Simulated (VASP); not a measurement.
PbF2: single point with PBE

PbF2:

```
CELL_PARAMETERS angstrom
3.91925 0.00000 0.00000
0.00000 3.91925 0.00000
0.00000 0.00000 3.54861
ATOMIC_POSITIONS crystal
Pb 0.50000 0.50000 0.06332
F 0.00000 0.00000 0.54047
F 0.00000 0.00000 0.94994
```

The cell was generated, and may not be a known phase.

```
Program             : VASP 6.6.1
Task                : single point
Functional          : PBE
Potentials or basis : VASP PAW PBE potentials, release 64 (Pb_d, F)
Cutoff              : 520 eV
k mesh              : 4 × 4 × 6
Occupations         : gaussian, width 0.1 eV
Spin                : no spin polarisation
```

```json
{
  "Pressure": "17.2 GPa",
  "Largest force": "11.800 eV/Å",
  "Band gap on the k mesh": "zero (bands 14 and 15 overlap by 2.82 eV)"
}
```

Forces on the atoms (eV/Å):
```
Pb    0.000   0.000   0.402
F     0.000   0.000 -11.800
F     0.000   0.000  11.397
```

Stress tensor (GPa, compression positive):
```
-1.36  0.00  0.00
 0.00 -1.36  0.00
 0.00  0.00 54.41
```

Levels at points of the mesh, in eV from the Fermi level:
```
           k point  band 12  band 13  band 14  band 15  band 16  band 17
(0.00, 0.00, 0.00)    -3.57    -3.57     1.76     3.21     3.21     4.19
(0.50, 0.00, 0.00)    -3.68    -3.54    -1.22     1.76     2.58     4.67
(0.50, 0.50, 0.00)    -3.68    -3.68     0.53     0.53     1.76     5.47
(0.00, 0.00, 0.50)    -4.46    -4.46    -2.50    -0.90     4.47     4.47
(0.50, 0.00, 0.50)    -4.32    -3.95    -1.59    -0.89     0.63     4.00
(0.50, 0.50, 0.50)    -4.86    -4.86    -1.21    -1.06     1.75     1.75
```

Run time: 52 s on 1 thread of Oxide Virtual Turin-like Processor, with other jobs on the host, peak memory 0.14 GiB.

Caveat: the k points lie up to 0.40 Å⁻¹ apart, too coarse for converged energies and pressures of a metal; spin-orbit coupling is left out, which moves the levels of the heavy elements; forces of over 1 eV/Å act on the atoms, so gaps and moduli don't describe the material at rest.
